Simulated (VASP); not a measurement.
# BaZrO3 (Pm-3m) in VASP: single point with LDA

Aim: the single point of BaZrO3 with LDA.

Everything below comes from runs of VASP 6.6.1. Logs are shortened: lines on timing, memory, paths and dates and some standing lists are left out, and cuts for length are marked.

**1. The cell of the first run**

The structure is cubic, space group Pm-3m (No. 221). Conventional cell: a = 4.148 Å, b = 4.148 Å, c = 4.148 Å, α = 90.00°, β = 90.00°, γ = 90.00°. Ba (site symmetry m-3m) has 12 O at 2.93 Å and 8 Zr at 3.59 Å within 3.9 Å. Within 2.7 Å of Zr (site symmetry m-3m) lie 6 O at 2.07 Å. Within 2.7 Å of O (site symmetry 4/mmm) lie 2 Zr at 2.07 Å.

**2. Single point, LDA**

INCAR

```
ALGO = Normal
EDIFF = 1E-6
ENCUT = 600
GGA_COMPAT = False
ISIF = 2
ISMEAR = 0
LASPH = True
LCHARG = False
LREAL = False
LWAVE = False
NBANDS = 28
NELM = 120
PREC = Accurate
SIGMA = 0.02
```

KPOINTS

```
k-points
0
Gamma
  6 6 6
```

POSCAR

```
BaZrO3
1.0
    4.1475222560      0.0000000000      0.0000000000
    0.0000000000      4.1475222560      0.0000000000
    0.0000000000      0.0000000000      4.1475222560
Ba Zr O
1 1 3
Direct
    0.0000000000      0.0000000000      0.0000000000
    0.5000000000      0.5000000000      0.5000000000
    0.5000000000      0.5000000000      0.0000000000
    0.0000000000      0.5000000000      0.5000000000
    0.5000000000      0.0000000000      0.5000000000
```

Potentials or basis: VASP PAW LDA potentials, release 64 (Ba_sv, Zr_sv, O).

Command:

```sh
$ cat potpaw_LDA.64/Ba_sv/POTCAR potpaw_LDA.64/Zr_sv/POTCAR potpaw_LDA.64/O/POTCAR > POTCAR
$ mpirun -np 1 vasp_std > vasp.out
```

OUTCAR:

```text
EDIFF = 1E-6
   ENCUT = 600
   ISIF = 2
   ISMEAR = 0
   LASPH = True
   LREAL = False
   NELM = 120
   PREC = Accurate

 ion  position               nearest neighbor table
   1  0.000  0.000  0.000-   3 2.93   4 2.93   5 2.93   4 2.93   5 2.93   3 2.93   4 2.93   4 2.93
                             3 2.93   5 2.93   5 2.93   3 2.93   2 3.59   2 3.59   2 3.59   2 3.59
   2  0.500  0.500  0.500-   3 2.07   4 2.07   5 2.07   3 2.07   5 2.07   4 2.07   1 3.59   1 3.59
                             1 3.59   1 3.59   1 3.59   1 3.59   1 3.59   1 3.59
   3  0.500  0.500  0.000-   2 2.07   2 2.07   1 2.93   1 2.93   1 2.93   1 2.93
   4  0.000  0.500  0.500-   2 2.07   2 2.07   1 2.93   1 2.93   1 2.93   1 2.93
   5  0.500  0.000  0.500-   2 2.07   2 2.07   1 2.93   1 2.93   1 2.93   1 2.93

  LATTYP: Found a simple cubic cell.
 ALAT       =     4.1475222560

  Lattice vectors:

 A1 = (   4.1475222560,   0.0000000000,   0.0000000000)
 A2 = (   0.0000000000,   4.1475222560,   0.0000000000)
 A3 = (   0.0000000000,   0.0000000000,   4.1475222560)

Analysis of symmetry for initial positions (statically):
=====================================================================
 Subroutine PRICEL returns:
 Original cell was already a primitive cell.

 Routine SETGRP: Setting up the symmetry group for a
 simple cubic supercell.

 Subroutine GETGRP returns: Found 48 space group operations
 (whereof 48 operations were pure point group operations)
 out of a pool of 48 trial point group operations.

The static configuration has the point symmetry O_h .

Analysis of symmetry for dynamics (positions and initial velocities):
=====================================================================
 Subroutine PRICEL returns:
 Original cell was already a primitive cell.

 Routine SETGRP: Setting up the symmetry group for a
 simple cubic supercell.

 Subroutine GETGRP returns: Found 48 space group operations
 (whereof 48 operations were pure point group operations)
 out of a pool of 48 trial point group operations.

The dynamic configuration has the point symmetry O_h .

 Subroutine INISYM returns: Found 48 space group operations
 (whereof 48 operations are pure point group operations),
 and found     1 'primitive' translations

----------------------------------------------------------------------------------------

                                     Primitive cell

  volume of cell :      71.3454

  direct lattice vectors                    reciprocal lattice vectors
     4.147522256  0.000000000  0.000000000     0.241107808  0.000000000  0.000000000
     0.000000000  4.147522256  0.000000000     0.000000000  0.241107808  0.000000000
     0.000000000  0.000000000  4.147522256     0.000000000  0.000000000  0.241107808

  length of vectors
     4.147522256  4.147522256  4.147522256     0.241107808  0.241107808  0.241107808

  position of ions in fractional coordinates (direct lattice)
     0.000000000  0.000000000  0.000000000
     0.500000000  0.500000000  0.500000000
     0.500000000  0.500000000  0.000000000
     0.000000000  0.500000000  0.500000000
     0.500000000  0.000000000  0.500000000

  ion indices of the primitive-cell ions
   primitive index   ion index
                 1           1
                 2           2
                 3           3
                 4           4
                 5           5

----------------------------------------------------------------------------------------

 KPOINTS: k-points

Automatic generation of k-mesh.
 Grid dimensions read from file:
 generate k-points for:    6    6    6

 Generating k-lattice:

  Cartesian coordinates                     Fractional coordinates (reciprocal lattice)
     0.040184635  0.000000000  0.000000000     0.166666667  0.000000000  0.000000000
     0.000000000  0.040184635  0.000000000     0.000000000  0.166666667  0.000000000
     0.000000000  0.000000000  0.040184635     0.000000000  0.000000000  0.166666667

  Length of vectors
     0.040184635  0.040184635  0.040184635

  Shift w.r.t. Gamma in fractional coordinates (k-lattice)
     0.000000000  0.000000000  0.000000000

 Subroutine IBZKPT returns following result:
 ===========================================

 Found     20 irreducible k-points:

 Following reciprocal coordinates:
            Coordinates               Weight
  0.000000  0.000000  0.000000      1.000000
  0.166667  0.000000  0.000000      6.000000
  0.333333  0.000000  0.000000      6.000000
  0.500000  0.000000  0.000000      3.000000
  0.166667  0.166667  0.000000     12.000000
  0.333333  0.166667  0.000000     24.000000
[... 12 lines left out ...]
  0.500000  0.500000  0.333333      6.000000
  0.500000  0.500000  0.500000      1.000000
   k-points           NKPTS =     20   k-points in BZ     NKDIM =     20   number of bands    NBANDS=     28
   number of dos      NEDOS =    301   number of ions     NIONS =      5
   total plane-waves  NPLWV =  46656
   dimension x,y,z NGX =    36 NGY =   36 NGZ =   36
   dimension x,y,z NGXF=    72 NGYF=   72 NGZF=   72
   ions per type =               1   1   3
   NGX,Y,Z   is equivalent  to a cutoff of  14.43, 14.43, 14.43 a.u.
   NGXF,Y,Z  is equivalent  to a cutoff of  28.86, 28.86, 28.86 a.u.
 SYSTEM =  unknown system
   PREC   = accura    normal or accurate (medium, high low for compatibility)
   ISTART =      0    job   : 0-new  1-cont  2-samecut
   ICHARG =      2    charge: 1-file 2-atom 10-const
   ISPIN  =      1    spin polarized calculation?
   LNONCOLLINEAR =      F non collinear calculations
   LSORBIT =      F    spin-orbit coupling
   LASPH  =      T    aspherical Exc in radial PAW
   ENCUT  =  600.0 eV  44.10 Ry    6.64 a.u.   8.28  8.28  8.28*2*pi/ulx,y,z
   NELM   =    120;   NELMIN=  2; NELMDL= -5     # of ELM steps
   EDIFF  = 0.1E-05   stopping-criterion for ELM
   LREAL  =      F    real-space projection
   EDIFFG = 0.1E-04   stopping-criterion for IOM
   NSW    =      0    number of steps for IOM
   IBRION =     -1    ionic relax: 0-MD 1-quasi-New 2-CG
   NFREE  =      0    steps in history (QN), initial steepest desc. (CG)
   ISIF   =      2    stress and relaxation
   ISYM   =      2    0-nonsym 1-usesym 2-fastsym
   POTIM  = 0.5000    time-step for ionic-motion
   TEBEG  =    0.0;   TEEND  =   0.0 temperature during run
   PSTRESS=    0.0 pullay stress
   NELECT =      40.0000    total number of electrons
   NUPDOWN=      -1.0000    fix difference up-down
   EMIN   =  10.00;   EMAX   =-10.00  energy-range for DOS
   EFERMI =   0.00;   METHOD = LEGACY
   ISMEAR =     0;   SIGMA  =   0.02  broadening in eV -4-tet -1-fermi 0-gaus
   EFERMI_NEDOS =   21; number of points for ismear=-14 and -15
   IALGO  =     38    algorithm
   IMIX   =      4    mixing-type and parameters
     AMIX     =   0.40;   BMIX     =  1.00
     AMIX_MAG =   1.60;   BMIX_MAG =  1.00
  volume/ion in A,a.u.               =      14.27        96.29
  Fermi-wavevector in a.u.,A,eV,Ry     =   1.349914  2.550968 24.793459  1.822268
  Thomas-Fermi vector in A             =   2.477462
   LORBIT       =      0    0 simple, 1 ext, 2 COOP (PROOUT), +10 PAW based schemes
   GGA     = CA    functional components
   LHFCALC =     F    Hartree Fock is set to
   AEXX    =    0.0000 exact exchange contribution
   IVDW    =     0    specifies the selected vdW correction
   LEPSILON=     F    determine dielectric tensor
   LRPA    =     F    only Hartree local field effects (RPA)
 non-spin polarized calculation
 Gauss-broadening in eV      SIGMA  =   0.02
  energy-cutoff  :      600.00
  volume of cell :       71.35
 maximum number of plane-waves:      2408
 NGX is ok and might be reduce to    36
   NGX = 17   NGY = 17   NGZ = 17

 number of electron      39.9999990 magnetization

 Free energy of the ion-electron system (eV)
  ---------------------------------------------------
  ext. energy  EPLUGINS =         0.00000000
  ---------------------------------------------------
  free energy    TOTEN  =       -45.74521547 eV

  energy without entropy =      -45.74521547  energy(sigma->0) =      -45.74521547

 E-fermi :   3.9597     XC(G=0): -11.3936

 val. band max:        3.7009465895   @ k =   0.5000   0.5000   0.5000
 cond. band min:       6.8341850048   @ k =   0.0000   0.0000   0.0000
 fundamental gap:      3.1332384153
 Fermi energy:         3.9596890423

 k-point     1 :       0.0000    0.0000    0.0000
  band No.  band energies     occupation
      1     -42.7663      2.00000
      2     -21.3418      2.00000
      3     -21.1511      2.00000
      4     -21.1511      2.00000
      5     -21.1511      2.00000
      6     -12.4086      2.00000
[... 20 lines left out ...]
     27      11.5368      0.00000
     28      11.5368      0.00000

 k-point     2 :       0.1667    0.0000    0.0000
  band No.  band energies     occupation
      1     -42.7653      2.00000
      2     -21.4222      2.00000
      3     -21.1489      2.00000
      4     -21.1489      2.00000
      5     -21.1258      2.00000
      6     -12.4299      2.00000
[... 20 lines left out ...]
     27      11.5392      0.00000
     28      12.0646      0.00000

 k-point     3 :       0.3333    0.0000    0.0000
  band No.  band energies     occupation
      1     -42.7632      2.00000
      2     -21.5657      2.00000
      3     -21.1445      2.00000
      4     -21.1445      2.00000
      5     -21.0855      2.00000
      6     -12.5686      2.00000
[... 20 lines left out ...]
     27      11.5386      0.00000
     28      11.7492      0.00000

 k-point     4 :       0.5000    0.0000    0.0000
  band No.  band energies     occupation
      1     -42.7622      2.00000
      2     -21.6327      2.00000
      3     -21.1423      2.00000
      4     -21.1423      2.00000
      5     -21.0670      2.00000
      6     -12.6434      2.00000
[... 20 lines left out ...]
     27      11.5311      0.00000
     28      12.3989      0.00000

 k-point     5 :       0.1667    0.1667    0.0000
  band No.  band energies     occupation
      1     -42.7643      2.00000
      2     -21.4413      2.00000
      3     -21.2244      2.00000
      4     -21.1467      2.00000
      5     -21.0874      2.00000
      6     -12.3800      2.00000
[... 20 lines left out ...]
     27      11.9763      0.00000
     28      11.9854      0.00000

 k-point     6 :       0.3333    0.1667    0.0000
  band No.  band energies     occupation
      1     -42.7622      2.00000
      2     -21.5359      2.00000
      3     -21.2378      2.00000
      4     -21.1425      2.00000
      5     -21.0850      2.00000
      6     -12.4416      2.00000
[... 339 lines left out ...]
      5     -21.1616      2.00000
      6     -11.5575      2.00000
[... 20 lines left out ...]
     27      12.1293      0.00000
     28      12.1293      0.00000

 k-point    18 :       0.5000    0.3333    0.3333
  band No.  band energies     occupation
      1     -42.7561      2.00000
      2     -21.4449      2.00000
      3     -21.3560      2.00000
      4     -21.3534      2.00000
      5     -21.1858      2.00000
      6     -11.4911      2.00000
[... 20 lines left out ...]
     27      12.1112      0.00000
     28      12.8477      0.00000

 k-point    19 :       0.5000    0.5000    0.3333
  band No.  band energies     occupation
      1     -42.7551      2.00000
      2     -21.4230      2.00000
      3     -21.4230      2.00000
      4     -21.3518      2.00000
      5     -21.1946      2.00000
      6     -11.3773      2.00000
[... 20 lines left out ...]
     27      12.3912      0.00000
     28      13.2184      0.00000

 k-point    20 :       0.5000    0.5000    0.5000
  band No.  band energies     occupation
      1     -42.7540      2.00000
      2     -21.4198      2.00000
      3     -21.4198      2.00000
      4     -21.4198      2.00000
      5     -21.1836      2.00000
      6     -11.0490      2.00000
[... 20 lines left out ...]
     27      13.0854      0.00000
     28      13.0854      0.00000

------------------------ aborting loop because EDIFF is reached ----------------------------------------

  FORCE on cell =-STRESS in cart. coord.  units (eV):
  Direction    XX          YY          ZZ          XY          YZ          ZX
  --------------------------------------------------------------------------------------
  -------------------------------------------------------------------------------------
  Total        0.5908217      0.5908217      0.5908217     -0.0000000     -0.0000000     -0.0000000
  in kB       13.2678598     13.2678598     13.2678598     -0.0000000     -0.0000000     -0.0000000
  external PRESSURE =      13.2678598 kB  Pullay stress =       0.0000000 kB

 VOLUME and BASIS-vectors are now :
 -----------------------------------------------------------------------------
  energy-cutoff  :      600.00
  volume of cell :       71.35
      direct lattice vectors                 reciprocal lattice vectors
     4.147522256  0.000000000  0.000000000     0.241107808  0.000000000  0.000000000
     0.000000000  4.147522256  0.000000000     0.000000000  0.241107808  0.000000000
     0.000000000  0.000000000  4.147522256     0.000000000  0.000000000  0.241107808

 POSITION                                       TOTAL-FORCE (eV/Angst)
 -----------------------------------------------------------------------------------
      0.00000      0.00000      0.00000         0.000000      0.000000      0.000000
      2.07376      2.07376      2.07376         0.000000      0.000000      0.000000
      2.07376      2.07376      0.00000         0.000000      0.000000      0.000000
      0.00000      2.07376      2.07376         0.000000      0.000000      0.000000
      2.07376      0.00000      2.07376         0.000000      0.000000      0.000000
 -----------------------------------------------------------------------------------
    total drift:                                0.000000      0.000000      0.000000

  FREE ENERGIE OF THE ION-ELECTRON SYSTEM (eV)
  ---------------------------------------------------
  free  energy   TOTEN  =       -45.7452154725 eV

  energy  without entropy=      -45.7452154725  energy(sigma->0) =      -45.74521547
```

Run time: 28 s. Hardware: 1 thread of Intel Xeon (Emerald Rapids), shared host; peak memory 0.2 GiB.

Results:

| Quantity | Value |
| --- | --- |
| Free energy | -45.7452 eV |
| Pressure | 1.3 GPa |
| Band gap on the k mesh | 3.13 eV (least direct gap 3.31 eV) |

Levels at points of the mesh, in eV from the valence-band top:
```tsv
k point	band 16	band 17	band 18	band 19	band 20	band 21	band 22	band 23	band 24	band 25
(0.00, 0.00, 0.00)	-1.05	-1.05	-0.18	-0.18	-0.18	3.13	3.13	3.13	4.55	4.55
(0.50, 0.00, 0.00)	-1.82	-1.81	-1.81	-0.40	-0.40	3.62	5.86	5.86	6.45	6.74
(0.50, 0.50, 0.00)	-2.56	-0.93	-0.93	-0.70	-0.08	5.83	5.83	6.57	6.66	7.88
(0.50, 0.50, 0.50)	-2.57	-2.57	0.00	0.00	0.00	6.04	6.04	6.04	7.25	7.25
```

Caveat: spin-orbit coupling is left out, which moves the levels of the heavy elements. A k mesh can miss the band edges.
